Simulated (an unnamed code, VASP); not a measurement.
**One calculation of NaP3, two programs**

File INCAR:

```
PREC = Accurate
ENCUT = 600
EDIFF = 1E-6
ISMEAR = 0
SIGMA = 0.2
LREAL = F
LASPH = T
NELM = 100
ALGO = Normal
ISIF = 3
LWAVE = F
LCHARG = F
GGA = PE
IBRION = 2
NSW = 80
EDIFFG = -0.025
```

Contents of KPOINTS:

```
Automatic mesh
0
Gamma
  4 6 6
```

Contents of POSCAR:

```
NaP3
1.0
   -0.1094476348      0.0355025284      5.7072007901
    6.0497382891      0.0174569052     -0.1115398885
   -3.0097510211      5.0635174083      0.0871037928
Na P
2 6
Direct
    0.4931672623      0.6621022903      0.3280279138
    0.5054320010      0.3430764704      0.6780676936
    0.0980127073      0.6583775111      0.6483892454
    0.0926065502      0.3407462606     -0.0044933359
    0.0971253464      0.9988353415      0.3466941508
    0.8987025729      1.0058545180      0.6543784221
    0.9031175380      0.6574537337     -0.0004927052
    0.9118360218      0.3335538745      0.3494286153
```

Input for the unnamed code:

```yaml
crystal:
  lattice:
    - [-0.1094476348, 0.0355025284, 5.7072007901]
    - [6.0497382891, 0.0174569052, -0.1115398885]
    - [-3.0097510211, 5.0635174083, 0.0871037928]
  atoms:
    - { symbol: Na, position: [0.4931672623, 0.6621022903, 0.3280279138] }
    - { symbol: Na, position: [0.505432001, 0.3430764704, 0.6780676936] }
    - { symbol: P, position: [0.0980127073, 0.6583775111, 0.6483892454] }
    - { symbol: P, position: [0.0926065502, 0.3407462606, -0.0044933359] }
    - { symbol: P, position: [0.0971253464, 0.9988353415, 0.3466941508] }
    - { symbol: P, position: [0.8987025729, 1.005854518, 0.6543784221] }
    - { symbol: P, position: [0.903117538, 0.6574537337, -0.0004927052] }
    - { symbol: P, position: [0.9118360218, 0.3335538745, 0.3494286153] }
basis:
  ecutwfc: 420
kpoints:
  mp_grid: { grid: [4, 6, 6] }
hamiltonian:
  xc: pbe
scf:
  occupations: { method: gaussian, width: 0.2 }
  lower_state_search: "off"
output:
  forces: true
  stress: true
  eigenvalues: true
relax:
  adjacent_minimum: "off"
  f_tol: 0.025
  max_steps: 60
  cell: { stress_tol: 0.25 }
```

Change from the starting cell: cell x1, atoms moved at random (sigma 0.05 Å) and cell strained at random (1.5 %), then relaxed without symmetry.

Alike in both runs: task relaxation of cell and atoms; functional PBE; k mesh 4 × 6 × 6; occupations gaussian, width 0.2 eV; no spin polarisation.

|  | VASP | unnamed code |
| --- | --- | --- |
| version | VASP 6.6.1 | unnamed code |
| potentials or method | VASP PAW PBE potentials, release 64 (Na_pv, P) | scalar-relativistic, plane waves, PAW |
| plane-wave cutoff (eV) | 600 | 420 |
| valence electrons in the cell | 44 | 48 |

```tsv
	VASP	unnamed code	unnamed code less VASP
gap on the k mesh at the Fermi level, each at its own relaxed structure (eV)	none	none	-
relaxed volume (Å³/atom)	22.45	22.49	+0.036
relaxed length of the cell vector where the two differ most in proportion (Å)	5.960	5.866	-0.0941
```

A gap of «none» marks a metal or a gap that the smearing closes. VASP's potentials hold 44 valence electrons a cell and the unnamed code's 48, so a difference there can come from the potentials and not from the codes.

Cost of the runs:

- unnamed code: 195 s of wall time on 1 thread of an Arm Neoverse V2, started by `dft run input.yaml --threads 1 --pin off --max-ram 2560MiB --backend cpu --events-out ev --progress --plain --runs-dir out`.

Each run was timed once on a shared host, so it is rough. The unnamed code's time covers its whole relaxation, of 6 steps. The unnamed code was a development build. These times show the scale of the cost.
